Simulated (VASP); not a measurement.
A run of VASP 6.6.1 is set up as follows.

INCAR

```
  PREC = Accurate
  ENCUT = 520
  EDIFF = 1E-7
  ISMEAR = 1
  SIGMA = 0.1
  LREAL = False
  LASPH = True
  NELM = 150
  ALGO = Normal
  ISIF = 2
  LWAVE = False
  LCHARG = True
  ISPIN = 2
  MAGMOM = 5.2 5.2 0 0
  LORBIT = 11
  LMAXMIX = 4
  GGA = PS
  IVDW = 13
  LELF = True
  LVHAR = True
  NBANDS = 30
```

File KPOINTS:

```
Automatic mesh
0
Gamma
  5 5 3
```

POSCAR

```
MnAs
1.0
    3.7135687302      0.0205341099      0.0127211315
   -1.8390048309      3.2398117570      0.0259931781
    0.0195224293      0.0573051915      5.7602685701
Mn As
2 2
Direct
    0.0035600000      0.9985200000      0.9926700000
    0.9923500000      0.9978400000      0.5027600000
    0.3299300000      0.6605100000      0.2478400000
    0.6769000000      0.3376300000      0.7510300000
```

Potentials or basis: VASP PAW PBE potentials, release 64 (Mn_pv, As).

The run is started by

```bash
$ cat potpaw_PBE.64/Mn_pv/POTCAR potpaw_PBE.64/As/POTCAR > POTCAR
$ mpirun -np 1 vasp_std > vasp.out
```

Problem. Estimate the site moments.

Solution. Mn +3.33, +3.36; As -0.10 μB.

Problem. Predict the largest force.

Solution. 0.324 eV/Å.

Stress tensor (GPa, compression positive):
```
 -8.77  -0.60  -0.31
 -0.60  -9.02  -1.04
 -0.31  -1.04 -12.42
```

Caveat: the k points lie up to 0.39 Å⁻¹ apart; the PAW data sets were made with another functional, which shifts forces and pressure a little; the run started ferromagnetic, and an antiferromagnetic order may lie lower in energy.

The PBEsol+D4 single point behind this (4 atoms in its input) took 82 s of wall time on one MPI rank of Intel Xeon 6975P-C (Granite Rapids). The host was shared with other jobs.
